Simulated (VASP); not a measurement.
A run of VASP 6.6.1 is set up as follows.

Contents of INCAR:

```
SYSTEM = Mo60S119
PREC     = Accurate       ! precision mode
ENCUT    = 400            ! plane-wave cutoff, eV
EDIFF    = 1E-6           ! SCF threshold, eV
ISMEAR   = -1             ! smearing method
SIGMA    = 0.01           ! smearing width, eV
LREAL    = Auto         
LASPH    = .TRUE.         ! aspherical terms in the spheres
NELM     = 120            ! most SCF steps
ALGO     = Normal         ! electronic algorithm
ISIF     = 2              ! what is computed and relaxed
LWAVE    = .FALSE.        ! write WAVECAR
LCHARG   = .FALSE.        ! write CHGCAR
GGA      = PE             ! functional
NBANDS   = 872            ! bands
GGA_COMPAT= .FALSE.      
LUSENCCL = .FALSE.
```

File KPOINTS:

```
regular mesh
0
G
  1 1 1
  0 0 0
```

The input POSCAR:

```
Mo60S119
1.0
   15.6116446600      0.0000001400      0.0000000000
   -0.0000001500     16.2240970400      0.0000000000
    0.0000000000      0.0000000000     12.0827026900
Mo S
60 119
Direct
   -0.0005596442      0.2217010901      0.2499212368
    0.0992802515      0.0549552301      0.2497019978
   -0.0001176035      0.1110575211      0.7497299431
    0.0998503409      0.2777156088      0.7498118784
   -0.0002539717      0.5552816269      0.2498620613
    0.0988549312      0.3891923828      0.2511397556
[... 171 lines left out ...]
    0.8000743284      0.7773288619      0.1192109114
    0.8999352373      0.9439678422      0.1191491703
```

Potentials or basis: VASP PAW PBE potentials, release 64 (Mo_sv, S).

Run with:

```sh
$ cat potpaw_PBE.64/Mo_sv/POTCAR potpaw_PBE.64/S/POTCAR > POTCAR
$ mpirun -np 1 vasp_gam > vasp.out
```

Task: Predict the largest force.

Result: 2.317 eV/Å.

Task: What does it give for the pressure?

Result: 5.9 GPa.

Stress tensor (GPa, compression positive):
```
6.31 0.00 0.00
0.00 6.37 0.03
0.00 0.03 4.90
```

Caveat: the k points lie up to 0.52 Å⁻¹ apart.

The PBE single point behind this (179 atoms in its input) needed 7.2 min of wall time on one NVIDIA H100 GPU, with one MPI rank of AMD EPYC 7R13 (Zen 3). The host and GPU were shared with other jobs, which can slow a run.
